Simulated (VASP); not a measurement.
Wanted: the native input for a VASP 6.6.1 run.

- Task: single point
- Functional: PBE
- Potentials or basis: VASP PAW PBE potentials, release 64 (Pb_d, S)
- Cutoff: 500 eV
- k mesh: 6 × 6 × 2
- Occupations: gaussian, width 0.01 eV
- Spin: no spin polarisation
- Dipole correction: no
- Further INCAR settings: ALGO = Normal; EDIFF = 1e-06; NBANDS = 28

The structure of PbS lies in POSCAR:

```
PbS
1.0
    4.9970879580      0.0000000000      0.0000000000
   -2.4985439790      4.3276051166      0.0000000000
    0.0000000000      0.0000000000      5.9970707097
Pb S
2 2
Direct
    0.3333333333      0.6666666667      0.2500000000
    0.6666666667      0.3333333333      0.7500000000
    0.6666666667      0.3333333333      0.2500000000
    0.3333333333      0.6666666667      0.7500000000
```

One way to write it, as run:

INCAR

```
PREC = Accurate
ENCUT = 500
EDIFF = 1E-6
ISMEAR = 0
SIGMA = 0.01
LREAL = False
LASPH = True
NELM = 120
ALGO = Normal
ISIF = 2
LWAVE = False
LCHARG = True
GGA = PE
LELF = True
LVHAR = True
NBANDS = 28
GGA_COMPAT = False
```

KPOINTS

```
regular mesh
0
Gamma
  6 6 2
```

Potentials or basis: VASP PAW PBE potentials, release 64 (Pb_d, S).

The run is started by

```bash
$ cat potpaw_PBE.64/Pb_d/POTCAR potpaw_PBE.64/S/POTCAR > POTCAR
$ mpirun -np 1 vasp_std > vasp.out
```

It gave:

```json
{
  "Pressure": "1.5 GPa",
  "Band gap on the k mesh": "1.39 eV, direct"
}
```

Caveat: the k points lie up to 0.52 Å⁻¹ apart; spin-orbit coupling is left out, which moves the levels of the heavy elements.

Wall time 63 s on 1 thread of Intel Xeon 6975P-C, with other jobs on the host, peak memory 0.25 GiB.
